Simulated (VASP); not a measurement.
# InP in VASP: further runs, part 2 of 2

VASP 6.6.1.

## Step 3: Single point, PBE+D3(BJ)

This run uses another cell than the first one.

File INCAR:

```
PREC = Accurate
ENCUT = 400
EDIFF = 1E-6
ISMEAR = 0
SIGMA = 0.02
LREAL = F
LASPH = T
NELM = 120
ALGO = Normal
ISIF = 2
LWAVE = F
LCHARG = T
LDIPOL = T
IDIPOL = 3
DIPOL = 0.5 0.5 0.500
GGA = PE
IVDW = 12
LELF = T
LVHAR = T
LVACPOTAV = T
NBANDS = 16
GGA_COMPAT = F
NELMDL = -8
```

File KPOINTS:

```
Automatic mesh
0
Gamma
  9 9 1
```

File POSCAR:

```
InP
1.0
    4.2780000000      0.0000000000      0.0000000000
   -2.1390000000      3.7048566774      0.0000000000
    0.0000000000      0.0000000000     28.0000000000
In P
1 1
Direct
    0.3333333333      0.6666666667      0.5101964286
    0.6666666667      0.3333333333      0.4898035714
```

Potentials or basis: VASP PAW PBE potentials, release 64 (In_d, P).

The run is started by

```console
cat potpaw_PBE.64/In_d/POTCAR potpaw_PBE.64/P/POTCAR > POTCAR
mpirun -np 1 vasp_std > vasp.out
```

OUTCAR:

```text
PREC = Accurate
   ENCUT = 400
   EDIFF = 1E-6
   ISMEAR = 0
   LREAL = F
   LASPH = T
   NELM = 120
   ISIF = 2
   GGA = PE
   IVDW = 12
   NELMDL = -8
 IVDW          = 12

 ion  position               nearest neighbor table
   1  0.333  0.667  0.510-   2 2.54   2 2.54   2 2.54
   2  0.667  0.333  0.490-   1 2.54   1 2.54   1 2.54

  LATTYP: Found a hexagonal cell.
 ALAT       =     4.2780000000
 C/A-ratio  =     6.5451145395

  Lattice vectors:

 A1 = (   4.2780000000,   0.0000000000,   0.0000000000)
 A2 = (  -2.1390000000,   3.7048566774,   0.0000000000)
 A3 = (   0.0000000000,   0.0000000000,  28.0000000000)

Analysis of symmetry for initial positions (statically):
=====================================================================
 Subroutine PRICEL returns:
 Original cell was already a primitive cell.

 Routine SETGRP: Setting up the symmetry group for a
 hexagonal supercell.

 Subroutine GETGRP returns: Found  6 space group operations
 (whereof  6 operations were pure point group operations)
 out of a pool of 24 trial point group operations.

The static configuration has the point symmetry C_3v.

Analysis of symmetry for dynamics (positions and initial velocities):
=====================================================================
 Subroutine PRICEL returns:
 Original cell was already a primitive cell.

 Routine SETGRP: Setting up the symmetry group for a
 hexagonal supercell.

 Subroutine GETGRP returns: Found  6 space group operations
 (whereof  6 operations were pure point group operations)
 out of a pool of 24 trial point group operations.

The dynamic configuration has the point symmetry C_3v.

 Subroutine INISYM returns: Found  6 space group operations
 (whereof  6 operations are pure point group operations),
 and found     1 'primitive' translations

----------------------------------------------------------------------------------------

                                     Primitive cell

  volume of cell :     443.7826
[... 100 lines left out ...]
   LORBIT       =      0    0 simple, 1 ext, 2 COOP (PROOUT), +10 PAW based schemes
   GGA     = PE    functional components
   LHFCALC =     F    Hartree Fock is set to
   AEXX    =    0.0000 exact exchange contribution
   IVDW    =    12    specifies the selected vdW correction
   LEPSILON=     F    determine dielectric tensor
   LRPA    =     F    only Hartree local field effects (RPA)
 non-spin polarized calculation
 Gauss-broadening in eV      SIGMA  =   0.02
  energy-cutoff  :      400.00
  volume of cell :      443.78
 maximum number of plane-waves:      8109
 NGX is ok and might be reduce to    28
   NGX = 13   NGY = 13   NGZ = 91

 dipolmoment           0.000000      0.000000      0.000002 electrons x Angstroem

 number of electron      17.9999986 magnetization

 dipolmoment           0.000000      0.000000     -0.096060 electrons x Angstroem

 Free energy of the ion-electron system (eV)
  ---------------------------------------------------
  ext. energy  EPLUGINS =         0.00000000
  ---------------------------------------------------
  free energy    TOTEN  =        -7.52091274 eV

  energy without entropy =       -7.52091274  energy(sigma->0) =       -7.52091274

 E-fermi :  -3.9441     XC(G=0):  -1.5485

 val. band max:       -4.0324570703   @ k =   0.3333   0.3333   0.0000
 cond. band min:      -3.0455865244   @ k =   0.0000   0.0000   0.0000
 fundamental gap:      0.9868705459
 Fermi energy:        -3.9440592008

 k-point     1 :       0.0000    0.0000    0.0000
  band No.  band energies     occupation
      1     -18.0406      2.00000
      2     -17.9133      2.00000
      3     -17.9133      2.00000
      4     -17.8311      2.00000
      5     -17.8311      2.00000
      6     -13.8931      2.00000
[... 205 lines left out ...]
      3     -17.9048      2.00000
      4     -17.8408      2.00000
      5     -17.7971      2.00000
      6     -12.4957      2.00000
[... 8 lines left out ...]
     15       3.6036      0.00000
     16       3.7273      0.00000

------------------------ aborting loop because EDIFF is reached ----------------------------------------

 Edisp (eV)   -0.24796

 E8    (eV) :    -0.1171

  FORCE on cell =-STRESS in cart. coord.  units (eV):
  Direction    XX          YY          ZZ          XY          YZ          ZX
  --------------------------------------------------------------------------------------
  -------------------------------------------------------------------------------------
  Total      -1.40070    -1.40070    -0.14078     0.00000     0.00000     0.00000
  in kB      -5.05692    -5.05692    -0.50825     0.00000     0.00000     0.00000
  external pressure =       -3.54 kB  Pullay stress =        0.00 kB

 VOLUME and BASIS-vectors are now :
 -----------------------------------------------------------------------------
  energy-cutoff  :      400.00
  volume of cell :      443.78
      direct lattice vectors                 reciprocal lattice vectors
     4.278000000  0.000000000  0.000000000     0.233754091  0.134957987  0.000000000
    -2.139000000  3.704856677  0.000000000     0.000000000  0.269915974  0.000000000
     0.000000000  0.000000000 28.000000000     0.000000000  0.000000000  0.035714286

 POSITION                                       TOTAL-FORCE (eV/Angst)
 -----------------------------------------------------------------------------------
     -0.00000      2.46990     14.28550         0.000000      0.000000     -0.219430
      2.13900      1.23495     13.71450        -0.000000      0.000000      0.219430
 -----------------------------------------------------------------------------------
    total drift:                               -0.000000      0.000000     -0.000617

  FREE ENERGIE OF THE ION-ELECTRON SYSTEM (eV)
  ---------------------------------------------------
  free  energy   TOTEN  =        -7.7688713612 eV

  energy  without entropy=       -7.7688713612  energy(sigma->0) =       -7.76887136

 vacuum level on the upper side and lower side of the slab         0.582         1.679
```

Run time: 2.3 min. Hardware: 1 thread of Intel Xeon (Emerald Rapids), shared host; peak memory 0.41 GiB.

Results:

| Property | Result |
| --- | --- |
| Free energy | -7.7689 eV |
| Largest force | 0.219 eV/Å |
| Band gap on the k mesh | 0.99 eV (least direct gap 1.14 eV) |
| Dispersion energy per atom | -0.124 eV |

Forces on the atoms (eV/Å):
```
In   0.000  0.000 -0.219
P    0.000  0.000  0.219
```

Levels at points of the mesh, in eV from the valence-band top:
```tsv
k point	band 7	band 8	band 9	band 10	band 11	band 12
(0.00, 0.00, 0.00)	-1.98	-0.16	-0.16	0.99	3.40	4.73
```

Caveat: spin-orbit coupling is left out, which moves the levels of the heavy elements.

## Step 4: Single point, PBE+D3(BJ)

This run uses another cell than the first one.

File INCAR:

```
  PREC = Accurate
  ENCUT = 400
  EDIFF = 1E-6
  ISMEAR = 0
  SIGMA = 0.02
  LREAL = False
  LASPH = True
  NELM = 120
  ALGO = Normal
  ISIF = 2
  LWAVE = False
  LCHARG = False
  LDIPOL = True
  IDIPOL = 3
  DIPOL = 0.5 0.5 0.500
  GGA = PE
  IVDW = 12
  NBANDS = 16
  GGA_COMPAT = False
  NELMDL = -8
```

KPOINTS is that of step 3.

File POSCAR:

```
InP
1.0
    3.9400000000      0.0000000000      0.0000000000
   -1.9700000000      3.4121400909      0.0000000000
    0.0000000000      0.0000000000     28.0000000000
In P
1 1
Direct
    0.3333333333      0.6666666667      0.5153035714
    0.6666666667      0.3333333333      0.4846964286
```

The run is started by

```console
cat potpaw_PBE.64/In_d/POTCAR potpaw_PBE.64/P/POTCAR > POTCAR
mpirun -np 1 vasp_std > vasp.out
```

Run time: 95 s. Hardware: 1 thread of Intel Xeon 8481C, shared host; peak memory 0.4 GiB.

Results (log left out):

* Free energy: -7.5351 eV
* Largest force: 0.302 eV/Å
* Band gap on the k mesh: 1.03 eV (least direct gap 1.30 eV)
* Dispersion energy per atom: -0.149 eV

Forces on the atoms (eV/Å):
```
In   0.000  0.000 -0.302
P    0.000  0.000  0.302
```

Levels at points of the mesh, in eV from the valence-band top:
```csv
k point,band 6,band 7,band 8,band 9,band 10,band 11,band 12,band 13
"(0.00, 0.00, 0.00)",-10.96,-3.37,0.00,0.00,1.30,2.80,3.58,4.06
```

Caveat: spin-orbit coupling is left out, which moves the levels of the heavy elements.

## Step 5: Overview

```tsv
cell	gap on the mesh (eV)	largest force (eV/Å)
a = 4.075, b = 4.075, c = 28.000 Å, angles 90.0, 90.0, 120.0°, 2 atoms, atomic positions A	0.77	1.29
a = 4.278, b = 4.278, c = 28.000 Å, angles 90.0, 90.0, 120.0°, 2 atoms, atomic positions B	0.99	0.22
a = 3.940, b = 3.940, c = 28.000 Å, angles 90.0, 90.0, 120.0°, 2 atoms, atomic positions C	1.03	0.30
```

Alike in all rows: task single point; level PBE+D3(BJ); potentials or basis VASP PAW PBE potentials, release 64 (In_d, P); no spin polarisation; k mesh 9 × 9 × 1; cutoff (eV) 400; smearing gaussian 0.02 eV.

Caveats: spin-orbit coupling is left out, which moves the levels of the heavy elements; semilocal functionals underestimate gaps, and a narrow one can read as zero (at least some runs).

Total energies depend on the potentials used, so only differences within one code and one set of settings carry meaning.
